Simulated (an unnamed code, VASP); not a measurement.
# Two plane-wave programs on GaN

Contents of POSCAR:

```
GaN
1.0
    0.0000000000      2.2489367689      2.2489367689
    2.2489367689      0.0000000000      2.2489367689
    2.2489367689      2.2489367689      0.0000000000
Ga N
1 1
Direct
   -0.0006699665      0.0006699665     -0.0006699665
    0.7533349092      0.7466650908      0.7533349092
```

The input INCAR.step1:

```
SYSTEM = GaN
  PREC = Accurate
  ENCUT = 520
  ISMEAR = 0
  SIGMA = 0.05
  LREAL = .False.
  LASPH = .True.
  NELM = 60
  NBANDS = 16
  GGA = PE
  ALGO = Normal
  EDIFF = 1E-4
  LWAVE = .True.
  LCHARG = .False.
```

The input INCAR.step2:

```
SYSTEM = GaN
  PREC = Accurate
  ENCUT = 520
  EDIFF = 1E-7
  ISMEAR = 0
  SIGMA = 0.05
  LREAL = .False.
  LASPH = .True.
  NELM = 60
  ALGO = Normal
  ISIF = 2
  LWAVE = .False.
  LCHARG = .False.
  METAGGA = R2SCAN
  LMIXTAU = .True.
  NBANDS = 16
  ISTART = 1
```

The input KPOINTS:

```
Automatic mesh
0
Gamma
  10 10 10
  0 0 0
```

Input for the unnamed code:

```yaml
crystal:
  lattice:
    - [0.0, 2.2489367689, 2.2489367689]
    - [2.2489367689, 0.0, 2.2489367689]
    - [2.2489367689, 2.2489367689, 0.0]
  atoms:
    - { symbol: Ga, position: [-0.0006699665, 0.0006699665, -0.0006699665] }
    - { symbol: "N", position: [0.7533349092, 0.7466650908, 0.7533349092] }
basis:
  ecutwfc: 500
kpoints:
  mp_grid: { grid: [10, 10, 10] }
hamiltonian:
  xc: r2scan
scf:
  occupations: { method: gaussian, width: 0.05 }
output:
  forces: true
  stress: true
  eigenvalues: true
```

Change from the starting cell: mode 4 (546.1 1/cm) frozen in, largest displacement +0.015 Å.

Alike in both runs: task single point; functional r2SCAN; k mesh 10 × 10 × 10; occupations gaussian, width 0.05 eV; no spin polarisation.

|  | VASP | unnamed code |
| --- | --- | --- |
| version | VASP 6.6.1 | unnamed code |
| potentials or method | VASP PAW PBE potentials, release 64 (Ga_d, N) | scalar-relativistic, plane waves, PAW |
| plane-wave cutoff (eV) | 520 | 500 |
| valence electrons in the cell | 18 | 18 |

VASP gave:

* gap on the k mesh at the Fermi level (eV): 2.13
* least direct gap on the mesh (eV): 2.13
* pressure (GPa): 1.1
* traceless stress, the component that is largest in VASP (GPa): 1.13
* rms of the force components (eV/Å): 0.136

What did the unnamed code give for the same quantities?

gap on the k mesh at the Fermi level (eV): 2.13; least direct gap on the mesh (eV): 2.13; pressure (GPa): 0.0; traceless stress, the component that is largest in VASP (GPa): 1.07; rms of the force components (eV/Å): 0.133.

VASP's potentials were made for PBE, not for r2SCAN. Atom by atom the forces differ by 0.003 eV/Å (rms over components).

Cost of the runs:

- unnamed code: 6 s of wall time on 2 threads of an Intel Xeon Platinum 8375C (Ice Lake), started by `dft run input.yaml --threads 2 --pin off --max-ram 5120MiB --backend cpu --events-out ev --progress --plain --runs-dir out`.

Each time is that of a single run on a host shared with other jobs, which can slow it. A run may also have computed things that aren't shown. The unnamed code was a development build. These times show the scale of the cost.
